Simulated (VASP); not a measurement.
# Ga2SnSe4 (Cmmm) in VASP: single point with PBE

Aim: the single point of Ga2SnSe4 with PBE.

Everything below comes from runs of VASP 6.6.1. Logs are shortened: lines on timing, memory, paths and dates and some standing lists are left out, and cuts for length are marked.

## Step 1: The cell of the first run

The structure is orthorhombic, space group Cmmm (No. 65). Conventional cell: a = 5.064 Å, b = 11.917 Å, c = 8.017 Å, α = 90.00°, β = 90.00°, γ = 90.00°. Within 3.2 Å of Ga (site symmetry mmm) lie 4 Se at 2.46 to 3.10 Å and 2 Sn at 2.53 Å. Within 4.1 Å of Ga (site symmetry mmm) lie 4 Se at 2.97 Å and 2 Sn at 4.01 Å. Within 3.3 Å of Sn (site symmetry mmm) lie 2 Ga at 2.53 Å and 2 Se at 2.86 Å. Within 3.4 Å of Se (site symmetry m2m) lie 2 Se at 2.54 Å and 1 Sn at 2.86 Å and 1 Ga at 3.10 Å. Within 3.2 Å of Se (site symmetry mm2) lie 3 Ga at 2.46 to 2.97 Å and 1 Se at 3.10 Å.

The cell was generated, and may not be a known phase.

## Step 2: Single point, PBE

The input, INCAR:

```
SYSTEM = Ga2SnSe4
  PREC = Accurate
  ENCUT = 500
  EDIFF = 1E-6
  ISMEAR = 0
  SIGMA = 0.15
  LREAL = .FALSE.
  LASPH = .TRUE.
  NELM = 120
  ALGO = Normal
  ISIF = 2
  LWAVE = .FALSE.
  LCHARG = .TRUE.
  GGA = PE
  LELF = .TRUE.
  LVHAR = .TRUE.
  NBANDS = 41
  GGA_COMPAT = .FALSE.
```

The input, KPOINTS:

```
regular mesh
0
G
  3 3 2
  0 0 0
```

The input, POSCAR:

```
Ga2SnSe4
1.0
    2.5321296053     -5.9586948361      0.0000000000
    2.5321296053      5.9586948361      0.0000000000
    0.0000000000      0.0000000000      8.0168569323
Ga Sn Se
2 1 4
Direct
    0.0000000000      0.0000000000      0.0000000000
    0.5000000000      0.5000000000      0.5000000000
    0.5000000000      0.5000000000      0.0000000000
    0.7402170546      0.2597829454      0.0000000000
    0.2597829454      0.7402170546      0.0000000000
    0.0000000000      0.0000000000      0.3064109111
    0.0000000000      0.0000000000      0.6935890889
```

Potentials or basis: VASP PAW PBE potentials, release 64 (Ga_d, Sn_d, Se).

Command:

```sh
$ cat potpaw_PBE.64/Ga_d/POTCAR potpaw_PBE.64/Sn_d/POTCAR potpaw_PBE.64/Se/POTCAR > POTCAR
$ mpirun -np 1 vasp_std > vasp.out
```

OUTCAR:

```text
SYSTEM = Ga2SnSe4
   PREC = Accurate
   ENCUT = 500
   EDIFF = 1E-6
   ISMEAR = 0
   LREAL = .FALSE.
   LASPH = .TRUE.
   NELM = 120
   ISIF = 2
   GGA = PE

 ion  position               nearest neighbor table
   1  0.000  0.000  0.000-   6 2.46   7 2.46   3 2.53   3 2.53
   2  0.500  0.500  0.500-
   3  0.500  0.500  0.000-   1 2.53   1 2.53   5 2.86   4 2.86
   4  0.740  0.260  0.000-   5 2.54   5 2.54   3 2.86
   5  0.260  0.740  0.000-   4 2.54   4 2.54   3 2.86
   6  0.000  0.000  0.306-   1 2.46
   7  0.000  0.000  0.694-   1 2.46

  LATTYP: Found a base centered orthorhombic cell.
 ALAT       =     5.0642592106
 B/A-ratio  =     2.3532345357
 C/A-ratio  =     1.5830265788

  Lattice vectors:

 A1 = (   2.5321296053,  -5.9586948361,   0.0000000000)
 A2 = (   2.5321296053,   5.9586948361,   0.0000000000)
 A3 = (   0.0000000000,   0.0000000000,   8.0168569323)

Analysis of symmetry for initial positions (statically):
=====================================================================
 Subroutine PRICEL returns:
 Original cell was already a primitive cell.

 Routine SETGRP: Setting up the symmetry group for a
 base centered orthorhombic supercell.

 Subroutine GETGRP returns: Found  8 space group operations
 (whereof  8 operations were pure point group operations)
 out of a pool of  8 trial point group operations.

The static configuration has the point symmetry D_2h.

Analysis of symmetry for dynamics (positions and initial velocities):
=====================================================================
 Subroutine PRICEL returns:
 Original cell was already a primitive cell.

 Routine SETGRP: Setting up the symmetry group for a
 base centered orthorhombic supercell.

 Subroutine GETGRP returns: Found  8 space group operations
 (whereof  8 operations were pure point group operations)
 out of a pool of  8 trial point group operations.

The dynamic configuration has the point symmetry D_2h.

 Subroutine INISYM returns: Found  8 space group operations
 (whereof  8 operations are pure point group operations),
 and found     1 'primitive' translations

----------------------------------------------------------------------------------------

                                     Primitive cell

  volume of cell :     241.9197

  direct lattice vectors                    reciprocal lattice vectors
     2.532129605 -5.958694836  0.000000000     0.197462246 -0.083910993  0.000000000
     2.532129605  5.958694836  0.000000000     0.197462246  0.083910993  0.000000000
     0.000000000  0.000000000  8.016856932     0.000000000  0.000000000  0.124737164

  length of vectors
     6.474389893  6.474389893  8.016856932     0.214551610  0.214551610  0.124737164

  position of ions in fractional coordinates (direct lattice)
     0.000000000  0.000000000  0.000000000
     0.500000000  0.500000000  0.500000000
     0.500000000  0.500000000  0.000000000
     0.740217055  0.259782945  0.000000000
     0.259782945  0.740217055  0.000000000
     0.000000000  0.000000000  0.306410911
     0.000000000  0.000000000  0.693589089

  ion indices of the primitive-cell ions
   primitive index   ion index
                 1           1
                 2           2
                 3           3
                 4           4
                 5           5
                 6           6
                 7           7

----------------------------------------------------------------------------------------

 KPOINTS: regular mesh

Automatic generation of k-mesh.
 Grid dimensions read from file:
 generate k-points for:    3    3    2

 Generating k-lattice:

  Cartesian coordinates                     Fractional coordinates (reciprocal lattice)
     0.065820749 -0.027970331  0.000000000     0.333333333  0.000000000  0.000000000
     0.065820749  0.027970331  0.000000000     0.000000000  0.333333333  0.000000000
     0.000000000  0.000000000  0.062368582     0.000000000  0.000000000  0.500000000

  Length of vectors
     0.071517203  0.071517203  0.062368582

  Shift w.r.t. Gamma in fractional coordinates (k-lattice)
     0.000000000  0.000000000  0.000000000

 Subroutine IBZKPT returns following result:
 ===========================================

 Found      8 irreducible k-points:

 Following reciprocal coordinates:
            Coordinates               Weight
  0.000000  0.000000  0.000000      1.000000
  0.333333  0.000000  0.000000      4.000000
  0.333333  0.333333  0.000000      2.000000
 -0.333333  0.333333  0.000000      2.000000
  0.000000  0.000000  0.500000      1.000000
  0.333333  0.000000  0.500000      4.000000
  0.333333  0.333333  0.500000      2.000000
 -0.333333  0.333333  0.500000      2.000000
   k-points           NKPTS =      8   k-points in BZ     NKDIM =      8   number of bands    NBANDS=     41
   number of dos      NEDOS =    301   number of ions     NIONS =      7
   total plane-waves  NPLWV = 138240
   dimension x,y,z NGX =    48 NGY =   48 NGZ =   60
   dimension x,y,z NGXF=    96 NGYF=   96 NGZF=  120
   ions per type =               2   1   4
   NGX,Y,Z   is equivalent  to a cutoff of  12.33, 12.33, 12.44 a.u.
   NGXF,Y,Z  is equivalent  to a cutoff of  24.65, 24.65, 24.88 a.u.
 SYSTEM =  Ga2SnSe4
   PREC   = accura    normal or accurate (medium, high low for compatibility)
   ISTART =      0    job   : 0-new  1-cont  2-samecut
   ICHARG =      2    charge: 1-file 2-atom 10-const
   ISPIN  =      1    spin polarized calculation?
   LNONCOLLINEAR =      F non collinear calculations
   LSORBIT =      F    spin-orbit coupling
   LASPH  =      T    aspherical Exc in radial PAW
   ENCUT  =  500.0 eV  36.75 Ry    6.06 a.u.  11.80 11.80 14.62*2*pi/ulx,y,z
   NELM   =    120;   NELMIN=  2; NELMDL= -5     # of ELM steps
   EDIFF  = 0.1E-05   stopping-criterion for ELM
   LREAL  =      F    real-space projection
   EDIFFG = 0.1E-04   stopping-criterion for IOM
   NSW    =      0    number of steps for IOM
   IBRION =     -1    ionic relax: 0-MD 1-quasi-New 2-CG
   NFREE  =      0    steps in history (QN), initial steepest desc. (CG)
   ISIF   =      2    stress and relaxation
   ISYM   =      2    0-nonsym 1-usesym 2-fastsym
   POTIM  = 0.5000    time-step for ionic-motion
   TEBEG  =    0.0;   TEEND  =   0.0 temperature during run
   PSTRESS=    0.0 pullay stress
   NELECT =      64.0000    total number of electrons
   NUPDOWN=      -1.0000    fix difference up-down
   EMIN   =  10.00;   EMAX   =-10.00  energy-range for DOS
   EFERMI =   0.00;   METHOD = LEGACY
   ISMEAR =     0;   SIGMA  =   0.15  broadening in eV -4-tet -1-fermi 0-gaus
   EFERMI_NEDOS =   21; number of points for ismear=-14 and -15
   IALGO  =     38    algorithm
   IMIX   =      4    mixing-type and parameters
     AMIX     =   0.40;   BMIX     =  1.00
     AMIX_MAG =   1.60;   BMIX_MAG =  1.00
  volume/ion in A,a.u.               =      34.56       233.22
  Fermi-wavevector in a.u.,A,eV,Ry     =   1.050940  1.985988 15.027281  1.104474
  Thomas-Fermi vector in A             =   2.185963
   LORBIT       =      0    0 simple, 1 ext, 2 COOP (PROOUT), +10 PAW based schemes
   GGA     = PE    functional components
   LHFCALC =     F    Hartree Fock is set to
   AEXX    =    0.0000 exact exchange contribution
   IVDW    =     0    specifies the selected vdW correction
   LEPSILON=     F    determine dielectric tensor
   LRPA    =     F    only Hartree local field effects (RPA)
 non-spin polarized calculation
 Gauss-broadening in eV      SIGMA  =   0.15
  energy-cutoff  :      500.00
  volume of cell :      241.92
 maximum number of plane-waves:      6164
   NGX = 23   NGY = 23   NGZ = 29

 number of electron      64.0000006 magnetization

 Free energy of the ion-electron system (eV)
  ---------------------------------------------------
  ext. energy  EPLUGINS =         0.00000000
  ---------------------------------------------------
  free energy    TOTEN  =       -23.16500875 eV

  energy without entropy =      -23.14045693  energy(sigma->0) =      -23.15273284

 E-fermi :   1.2602     XC(G=0):  -7.6917

 val. band max:        1.1849155713   @ k =  -0.3333   0.3333   0.5000
 cond. band min:       1.4195667981   @ k =  -0.3333   0.3333   0.5000
 fundamental gap:      0.2346512268
 Fermi energy:         1.2602006549

 k-point     1 :       0.0000    0.0000    0.0000
  band No.  band energies     occupation
      1     -20.4381      2.00000
      2     -20.3546      2.00000
      3     -20.3479      2.00000
      4     -20.3456      2.00000
      5     -20.2733      2.00000
      6     -13.8484      2.00000
[... 33 lines left out ...]
     40       6.2074      0.00000
     41       6.5644      0.00000

 k-point     2 :       0.3333    0.0000    0.0000
  band No.  band energies     occupation
      1     -20.4221      2.00000
      2     -20.3545      2.00000
      3     -20.3461      2.00000
      4     -20.3351      2.00000
      5     -20.2710      2.00000
      6     -13.8571      2.00000
[... 33 lines left out ...]
     40       5.5463      0.00000
     41       5.9581      0.00000

 k-point     3 :       0.3333    0.3333    0.0000
  band No.  band energies     occupation
      1     -20.4220      2.00000
      2     -20.3545      2.00000
      3     -20.3461      2.00000
      4     -20.3347      2.00000
      5     -20.2709      2.00000
      6     -13.8571      2.00000
[... 33 lines left out ...]
     40       6.1094      0.00000
     41       7.3082      0.00000

 k-point     4 :      -0.3333    0.3333    0.0000
  band No.  band energies     occupation
      1     -20.4380      2.00000
      2     -20.3546      2.00000
      3     -20.3479      2.00000
      4     -20.3446      2.00000
      5     -20.2731      2.00000
      6     -13.8456      2.00000
[... 33 lines left out ...]
     40       6.6824      0.00000
     41       6.9428      0.00000

 k-point     5 :       0.0000    0.0000    0.5000
  band No.  band energies     occupation
      1     -20.4381      2.00000
      2     -20.3546      2.00000
      3     -20.3479      2.00000
      4     -20.3456      2.00000
      5     -20.2733      2.00000
      6     -13.8405      2.00000
[... 33 lines left out ...]
     40       6.0184      0.00000
     41       6.3747      0.00000

 k-point     6 :       0.3333    0.0000    0.5000
  band No.  band energies     occupation
      1     -20.4221      2.00000
      2     -20.3545      2.00000
      3     -20.3461      2.00000
      4     -20.3351      2.00000
      5     -20.2710      2.00000
      6     -13.8534      2.00000
[... 33 lines left out ...]
     40       6.2914      0.00000
     41       6.3952      0.00000

 k-point     7 :       0.3333    0.3333    0.5000
  band No.  band energies     occupation
      1     -20.4220      2.00000
      2     -20.3545      2.00000
      3     -20.3461      2.00000
      4     -20.3347      2.00000
      5     -20.2709      2.00000
      6     -13.8535      2.00000
[... 33 lines left out ...]
     40       6.3944      0.00000
     41       6.8620      0.00000

 k-point     8 :      -0.3333    0.3333    0.5000
  band No.  band energies     occupation
      1     -20.4380      2.00000
      2     -20.3546      2.00000
      3     -20.3479      2.00000
      4     -20.3446      2.00000
      5     -20.2731      2.00000
      6     -13.8375      2.00000
[... 33 lines left out ...]
     40       5.9289      0.00000
     41       7.1663      0.00000

------------------------ aborting loop because EDIFF is reached ----------------------------------------

  FORCE on cell =-STRESS in cart. coord.  units (eV):
  Direction    XX          YY          ZZ          XY          YZ          ZX
  --------------------------------------------------------------------------------------
  -------------------------------------------------------------------------------------
  Total        0.1784522      0.0630527      0.0955871     -0.0000000      0.0000000      0.0000000
  in kB        1.1818469      0.4175835      0.6330511     -0.0000000      0.0000000      0.0000000
  external PRESSURE =       0.7441605 kB  Pullay stress =       0.0000000 kB

 VOLUME and BASIS-vectors are now :
 -----------------------------------------------------------------------------
  energy-cutoff  :      500.00
  volume of cell :      241.92
      direct lattice vectors                 reciprocal lattice vectors
     2.532129605 -5.958694836  0.000000000     0.197462246 -0.083910993  0.000000000
     2.532129605  5.958694836  0.000000000     0.197462246  0.083910993  0.000000000
     0.000000000  0.000000000  8.016856932     0.000000000  0.000000000  0.124737164

 POSITION                                       TOTAL-FORCE (eV/Angst)
 -----------------------------------------------------------------------------------
      0.00000      0.00000      0.00000         0.000000     -0.000000      0.000000
      2.53213      0.00000      4.00843         0.000000      0.000000      0.000000
      2.53213      0.00000      0.00000         0.000000     -0.000000      0.000000
      2.53213     -2.86276      0.00000         0.000000      0.002180      0.000000
      2.53213      2.86276      0.00000         0.000000     -0.002180      0.000000
      0.00000      0.00000      2.45645        -0.000000      0.000000      0.032176
      0.00000      0.00000      5.56040        -0.000000      0.000000     -0.032176
 -----------------------------------------------------------------------------------
    total drift:                               -0.000000     -0.000000      0.000000

  FREE ENERGIE OF THE ION-ELECTRON SYSTEM (eV)
  ---------------------------------------------------
  free  energy   TOTEN  =       -23.1650087490 eV

  energy  without entropy=      -23.1404569311  energy(sigma->0) =      -23.15273284
```

Run time: 88 s. Hardware: 1 thread of Intel Xeon 8481C, shared host; peak memory 0.39 GiB.

Results:

```
Free energy            : -23.1650 eV
Pressure               : 0.1 GPa
Largest force          : 0.032 eV/Å
Band gap on the k mesh : zero (bands 32 and 33 overlap by 0.54 eV)
```

Forces in eV/Å, atoms in the order of the input:
```
Ga   0.000  0.000  0.000
Ga   0.000  0.000  0.000
Sn   0.000  0.000  0.000
Se   0.000  0.002  0.000
Se   0.000 -0.002  0.000
Se   0.000  0.000  0.032
Se   0.000  0.000 -0.032
```

Caveat: the k points lie up to 0.45 Å⁻¹ apart, too coarse for converged energies and pressures of a metal; spin-orbit coupling is left out, which moves the levels of the heavy elements.

The gap in the log of VASP goes by the Fermi energy; the results here count the filled bands.